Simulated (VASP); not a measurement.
# Zr3AlN4 (Cmmm) in VASP: single point with PBE

Aim: the single point of Zr3AlN4 with PBE.

Program: VASP 6.6.1. These are calculated values, not measurements. Logs are shortened: lines on timing, memory, paths and dates and some standing lists are left out, and cuts for length are marked.

## 1. The cell of the first run

The structure is orthorhombic, space group Cmmm (No. 65). Conventional cell: a = 6.258 Å, b = 11.914 Å, c = 3.438 Å, α = 90.00°, β = 90.00°, γ = 90.00°. Within 2.7 Å of Zr (site symmetry m2m) lie 4 N at 2.07 to 2.24 Å. Within 2.8 Å of Zr (site symmetry mmm) lie 4 N at 2.12 Å. Within 3.7 Å of Al (site symmetry mmm) lie 8 N at 2.82 Å and 8 Zr at 3.26 to 3.57 Å and 2 Al at 3.44 Å. Within 2.7 Å of N (site symmetry m) lie 3 Zr at 2.07 to 2.24 Å.

The cell was generated, and may not be a known phase.

## 2. Single point, PBE

File INCAR:

```
SYSTEM = Zr3AlN4
PREC = Accurate
ENCUT = 600
EDIFF = 1E-6
ISMEAR = 0
SIGMA = 0.15
LREAL = .False.
LASPH = .True.
NELM = 120
ALGO = Normal
ISIF = 2
LWAVE = .False.
LCHARG = .False.
GGA = PE
NBANDS = 40
GGA_COMPAT = .False.
```

File KPOINTS:

```
Automatic mesh
0
Gamma
  3 3 3
  0 0 0
```

File POSCAR:

```
Zr3AlN4
1.0
    3.1287932631     -5.9567947573      0.0000000000
    3.1287932631      5.9567947573      0.0000000000
    0.0000000000      0.0000000000      3.4384519648
Zr Al N
3 1 4
Direct
    0.2323621498      0.7676378502      0.0000000000
    0.7676378502      0.2323621498      0.0000000000
    0.5000000000      0.5000000000      0.0000000000
    0.0000000000      0.0000000000      0.5000000000
    0.3900261648      0.1361087743      0.0000000000
    0.8638912257      0.6099738352      0.0000000000
    0.1361087743      0.3900261648      0.0000000000
    0.6099738352      0.8638912257      0.0000000000
```

Potentials or basis: VASP PAW PBE potentials, release 64 (Zr_sv, Al, N).

On the command line:

```
> cat potpaw_PBE.64/Zr_sv/POTCAR potpaw_PBE.64/Al/POTCAR potpaw_PBE.64/N/POTCAR > POTCAR
> mpirun -np 1 vasp_std > vasp.out
```

OUTCAR:

```text
SYSTEM = Zr3AlN4
   PREC = Accurate
   ENCUT = 600
   EDIFF = 1E-6
   ISMEAR = 0
   LREAL = .False.
   LASPH = .True.
   NELM = 120
   ISIF = 2
   GGA = PE

 ion  position               nearest neighbor table
   1  0.232  0.768  0.000-   5 2.07   6 2.07   7 2.24   8 2.24   2 3.16   2 3.16   3 3.19   4 3.26
                             4 3.26
   2  0.768  0.232  0.000-   7 2.07   8 2.07   5 2.24   6 2.24   1 3.16   1 3.16   3 3.19   4 3.26
                             4 3.26
   3  0.500  0.500  0.000-   5 2.12   6 2.12   7 2.12   8 2.12   1 3.19   2 3.19   4 3.57   4 3.57
                             4 3.57   4 3.57
   4  0.000  0.000  0.500-   1 3.26   2 3.26   1 3.26   2 3.26   3 3.57   3 3.57   3 3.57   3 3.57

   5  0.390  0.136  0.000-   1 2.07   3 2.12   2 2.24
   6  0.864  0.610  0.000-   1 2.07   3 2.12   2 2.24
   7  0.136  0.390  0.000-   2 2.07   3 2.12   1 2.24
   8  0.610  0.864  0.000-   2 2.07   3 2.12   1 2.24

  LATTYP: Found a base centered orthorhombic cell.
 ALAT       =     6.2575865262
 B/A-ratio  =     1.9038633289
 C/A-ratio  =     0.5494853248

  Lattice vectors:

 A1 = (   3.1287932631,  -5.9567947573,   0.0000000000)
 A2 = (   3.1287932631,   5.9567947573,   0.0000000000)
 A3 = (   0.0000000000,   0.0000000000,   3.4384519648)

Analysis of symmetry for initial positions (statically):
=====================================================================
 Subroutine PRICEL returns:
 Original cell was already a primitive cell.

 Routine SETGRP: Setting up the symmetry group for a
 base centered orthorhombic supercell.

 Subroutine GETGRP returns: Found  8 space group operations
 (whereof  8 operations were pure point group operations)
 out of a pool of  8 trial point group operations.

The static configuration has the point symmetry D_2h.

Analysis of symmetry for dynamics (positions and initial velocities):
=====================================================================
 Subroutine PRICEL returns:
 Original cell was already a primitive cell.

 Routine SETGRP: Setting up the symmetry group for a
 base centered orthorhombic supercell.

 Subroutine GETGRP returns: Found  8 space group operations
 (whereof  8 operations were pure point group operations)
 out of a pool of  8 trial point group operations.

The dynamic configuration has the point symmetry D_2h.

 Subroutine INISYM returns: Found  8 space group operations
 (whereof  8 operations are pure point group operations),
 and found     1 'primitive' translations

----------------------------------------------------------------------------------------

                                     Primitive cell

  volume of cell :     128.1688

  direct lattice vectors                    reciprocal lattice vectors
     3.128793263 -5.956794757  0.000000000     0.159806020 -0.083937759  0.000000000
     3.128793263  5.956794757  0.000000000     0.159806020  0.083937759  0.000000000
     0.000000000  0.000000000  3.438451965     0.000000000  0.000000000  0.290828550

  length of vectors
     6.728502884  6.728502884  3.438451965     0.180509034  0.180509034  0.290828550

  position of ions in fractional coordinates (direct lattice)
     0.232362150  0.767637850  0.000000000
     0.767637850  0.232362150  0.000000000
     0.500000000  0.500000000  0.000000000
     0.000000000  0.000000000  0.500000000
     0.390026165  0.136108774  0.000000000
     0.863891226  0.609973835  0.000000000
     0.136108774  0.390026165  0.000000000
     0.609973835  0.863891226  0.000000000

  ion indices of the primitive-cell ions
   primitive index   ion index
                 1           1
                 2           2
                 3           3
                 4           4
                 5           5
                 6           6
                 7           7
                 8           8

----------------------------------------------------------------------------------------

 KPOINTS: Automatic mesh

Automatic generation of k-mesh.
 Grid dimensions read from file:
 generate k-points for:    3    3    3

 Generating k-lattice:

  Cartesian coordinates                     Fractional coordinates (reciprocal lattice)
     0.053268673 -0.027979253  0.000000000     0.333333333 -0.000000000  0.000000000
     0.053268673  0.027979253  0.000000000    -0.000000000  0.333333333  0.000000000
     0.000000000  0.000000000  0.096942850     0.000000000  0.000000000  0.333333333

  Length of vectors
     0.060169678  0.060169678  0.096942850

  Shift w.r.t. Gamma in fractional coordinates (k-lattice)
     0.000000000  0.000000000  0.000000000

 Subroutine IBZKPT returns following result:
 ===========================================

 Found      8 irreducible k-points:

 Following reciprocal coordinates:
            Coordinates               Weight
  0.000000  0.000000  0.000000      1.000000
  0.333333  0.000000  0.000000      4.000000
  0.333333  0.333333  0.000000      2.000000
 -0.333333  0.333333  0.000000      2.000000
  0.000000  0.000000  0.333333      2.000000
  0.333333  0.000000  0.333333      8.000000
  0.333333  0.333333  0.333333      4.000000
 -0.333333  0.333333  0.333333      4.000000
   k-points           NKPTS =      8   k-points in BZ     NKDIM =      8   number of bands    NBANDS=     40
   number of dos      NEDOS =    301   number of ions     NIONS =      8
   total plane-waves  NPLWV =  81648
   dimension x,y,z NGX =    54 NGY =   54 NGZ =   28
   dimension x,y,z NGXF=   108 NGYF=  108 NGZF=   56
   ions per type =               3   1   4
   NGX,Y,Z   is equivalent  to a cutoff of  13.34, 13.34, 13.54 a.u.
   NGXF,Y,Z  is equivalent  to a cutoff of  26.68, 26.68, 27.08 a.u.
 SYSTEM =  Zr3AlN4
   PREC   = accura    normal or accurate (medium, high low for compatibility)
   ISTART =      0    job   : 0-new  1-cont  2-samecut
   ICHARG =      2    charge: 1-file 2-atom 10-const
   ISPIN  =      1    spin polarized calculation?
   LNONCOLLINEAR =      F non collinear calculations
   LSORBIT =      F    spin-orbit coupling
   LASPH  =      T    aspherical Exc in radial PAW
   ENCUT  =  600.0 eV  44.10 Ry    6.64 a.u.  13.44 13.44  6.87*2*pi/ulx,y,z
   NELM   =    120;   NELMIN=  2; NELMDL= -5     # of ELM steps
   EDIFF  = 0.1E-05   stopping-criterion for ELM
   LREAL  =      F    real-space projection
   EDIFFG = 0.1E-04   stopping-criterion for IOM
   NSW    =      0    number of steps for IOM
   IBRION =     -1    ionic relax: 0-MD 1-quasi-New 2-CG
   NFREE  =      0    steps in history (QN), initial steepest desc. (CG)
   ISIF   =      2    stress and relaxation
   ISYM   =      2    0-nonsym 1-usesym 2-fastsym
   POTIM  = 0.5000    time-step for ionic-motion
   TEBEG  =    0.0;   TEEND  =   0.0 temperature during run
   PSTRESS=    0.0 pullay stress
   NELECT =      59.0000    total number of electrons
   NUPDOWN=      -1.0000    fix difference up-down
   EMIN   =  10.00;   EMAX   =-10.00  energy-range for DOS
   EFERMI =   0.00;   METHOD = LEGACY
   ISMEAR =     0;   SIGMA  =   0.15  broadening in eV -4-tet -1-fermi 0-gaus
   EFERMI_NEDOS =   21; number of points for ismear=-14 and -15
   IALGO  =     38    algorithm
   IMIX   =      4    mixing-type and parameters
     AMIX     =   0.40;   BMIX     =  1.00
     AMIX_MAG =   1.60;   BMIX_MAG =  1.00
  volume/ion in A,a.u.               =      16.02       108.12
  Fermi-wavevector in a.u.,A,eV,Ry     =   1.264051  2.388710 21.739736  1.597826
  Thomas-Fermi vector in A             =   2.397376
   LORBIT       =      0    0 simple, 1 ext, 2 COOP (PROOUT), +10 PAW based schemes
   GGA     = PE    functional components
   LHFCALC =     F    Hartree Fock is set to
   AEXX    =    0.0000 exact exchange contribution
   IVDW    =     0    specifies the selected vdW correction
   LEPSILON=     F    determine dielectric tensor
   LRPA    =     F    only Hartree local field effects (RPA)
 non-spin polarized calculation
 Gauss-broadening in eV      SIGMA  =   0.15
  energy-cutoff  :      600.00
  volume of cell :      128.17
 maximum number of plane-waves:      4318
 NGX is ok and might be reduce to    54

 number of electron      59.0000000 magnetization

 Free energy of the ion-electron system (eV)
  ---------------------------------------------------
  ext. energy  EPLUGINS =         0.00000000
  ---------------------------------------------------
  free energy    TOTEN  =       -66.63035890 eV

  energy without entropy =      -66.59277321  energy(sigma->0) =      -66.61156605

 E-fermi :   6.4929     XC(G=0): -10.4533

 val. band max:        6.4359640865   @ k =   0.3333   0.3333   0.3333
 cond. band min:       6.5037766165   @ k =   0.3333   0.0000   0.3333
 fundamental gap:      0.0678125300
 Fermi energy:         6.4929003659

 k-point     1 :       0.0000    0.0000    0.0000
  band No.  band energies     occupation
      1     -42.1273      2.00000
      2     -42.0557      2.00000
      3     -42.0464      2.00000
      4     -20.6338      2.00000
      5     -20.5613      2.00000
      6     -20.2366      2.00000
[... 32 lines left out ...]
     39      10.6498      0.00000
     40      11.0570      0.00000

 k-point     2 :       0.3333    0.0000    0.0000
  band No.  band energies     occupation
      1     -42.1107      2.00000
      2     -42.0750      2.00000
      3     -42.0440      2.00000
      4     -20.5443      2.00000
      5     -20.4221      2.00000
      6     -20.2207      2.00000
[... 32 lines left out ...]
     39      10.6089      0.00000
     40      11.1072      0.00000

 k-point     3 :       0.3333    0.3333    0.0000
  band No.  band energies     occupation
      1     -42.1046      2.00000
      2     -42.0843      2.00000
      3     -42.0408      2.00000
      4     -20.4778      2.00000
      5     -20.4547      2.00000
      6     -20.2806      2.00000
[... 32 lines left out ...]
     39      10.5210      0.00000
     40      11.1928      0.00000

 k-point     4 :      -0.3333    0.3333    0.0000
  band No.  band energies     occupation
      1     -42.1226      2.00000
      2     -42.0696      2.00000
      3     -42.0373      2.00000
      4     -20.6498      2.00000
      5     -20.4704      2.00000
      6     -20.2439      2.00000
[... 32 lines left out ...]
     39      10.6036      0.00000
     40      11.2837      0.00000

 k-point     5 :       0.0000    0.0000    0.3333
  band No.  band energies     occupation
      1     -42.1121      2.00000
      2     -42.0411      2.00000
      3     -42.0317      2.00000
      4     -20.6070      2.00000
      5     -20.5337      2.00000
      6     -20.4402      2.00000
[... 32 lines left out ...]
     39      10.6436      0.00000
     40      10.6849      0.00000

 k-point     6 :       0.3333    0.0000    0.3333
  band No.  band energies     occupation
      1     -42.0957      2.00000
      2     -42.0602      2.00000
      3     -42.0293      2.00000
      4     -20.5174      2.00000
      5     -20.4212      2.00000
      6     -20.3982      2.00000
[... 32 lines left out ...]
     39      10.5447      0.00000
     40      10.7080      0.00000

 k-point     7 :       0.3333    0.3333    0.3333
  band No.  band energies     occupation
      1     -42.0896      2.00000
      2     -42.0694      2.00000
      3     -42.0261      2.00000
      4     -20.4528      2.00000
      5     -20.4301      2.00000
      6     -20.4099      2.00000
[... 32 lines left out ...]
     39      10.7195      0.00000
     40      10.8405      0.00000

 k-point     8 :      -0.3333    0.3333    0.3333
  band No.  band energies     occupation
      1     -42.1075      2.00000
      2     -42.0548      2.00000
      3     -42.0227      2.00000
      4     -20.6223      2.00000
      5     -20.4449      2.00000
      6     -20.4317      2.00000
[... 32 lines left out ...]
     39      10.4953      0.00000
     40      10.9292      0.00000

------------------------ aborting loop because EDIFF is reached ----------------------------------------

  FORCE on cell =-STRESS in cart. coord.  units (eV):
  Direction    XX          YY          ZZ          XY          YZ          ZX
  --------------------------------------------------------------------------------------
  -------------------------------------------------------------------------------------
  Total       -0.0794592      0.1879551     -0.0759350      0.0000000      0.0000000      0.0000000
  in kB       -0.9932814      2.3495373     -0.9492276      0.0000000      0.0000000      0.0000000
  external PRESSURE =       0.1356761 kB  Pullay stress =       0.0000000 kB

 VOLUME and BASIS-vectors are now :
 -----------------------------------------------------------------------------
  energy-cutoff  :      600.00
  volume of cell :      128.17
      direct lattice vectors                 reciprocal lattice vectors
     3.128793263 -5.956794757  0.000000000     0.159806020 -0.083937759  0.000000000
     3.128793263  5.956794757  0.000000000     0.159806020  0.083937759  0.000000000
     0.000000000  0.000000000  3.438451965     0.000000000  0.000000000  0.290828550

 POSITION                                       TOTAL-FORCE (eV/Angst)
 -----------------------------------------------------------------------------------
      3.12879      3.18853      0.00000        -0.000000      0.000954     -0.000000
      3.12879     -3.18853      0.00000        -0.000000     -0.000954      0.000000
      3.12879      0.00000      0.00000        -0.000000      0.000000      0.000000
      0.00000      0.00000      1.71923        -0.000000      0.000000      0.000000
      1.64617     -1.51253      0.00000        -0.020331      0.007118     -0.000000
      4.61142     -1.51253      0.00000         0.020331      0.007118      0.000000
      1.64617      1.51253      0.00000        -0.020331     -0.007118      0.000000
      4.61142      1.51253      0.00000         0.020331     -0.007118      0.000000
 -----------------------------------------------------------------------------------
    total drift:                                0.000000     -0.000000     -0.000000

  FREE ENERGIE OF THE ION-ELECTRON SYSTEM (eV)
  ---------------------------------------------------
  free  energy   TOTEN  =       -66.6303588987 eV

  energy  without entropy=      -66.5927732102  energy(sigma->0) =      -66.61156605
```

Run time: 1.7 min. Hardware: 1 thread of Intel Xeon (Emerald Rapids), shared host; peak memory 0.28 GiB.

Results:

```yaml
Free_energy: -66.6304 eV
Pressure: 0.0 GPa
Largest_force: 0.022 eV/Å
Band_gap_on_the_k_mesh: zero (an odd number of electrons rules out a gap without spin polarisation)
```

Forces in eV/Å, atoms in the order of the input:
```
Zr   0.000  0.001  0.000
Zr   0.000 -0.001  0.000
Zr   0.000  0.000  0.000
Al   0.000  0.000  0.000
N   -0.020  0.007  0.000
N    0.020  0.007  0.000
N   -0.020 -0.007  0.000
N    0.020 -0.007  0.000
```

Caveat: the k points lie up to 0.61 Å⁻¹ apart, too coarse for converged energies and pressures of a metal; an odd number of electrons without spin polarisation forces a metal; a magnetic or distorted state may lie lower.

The gap in the log of VASP goes by the Fermi energy; the results here count the filled bands.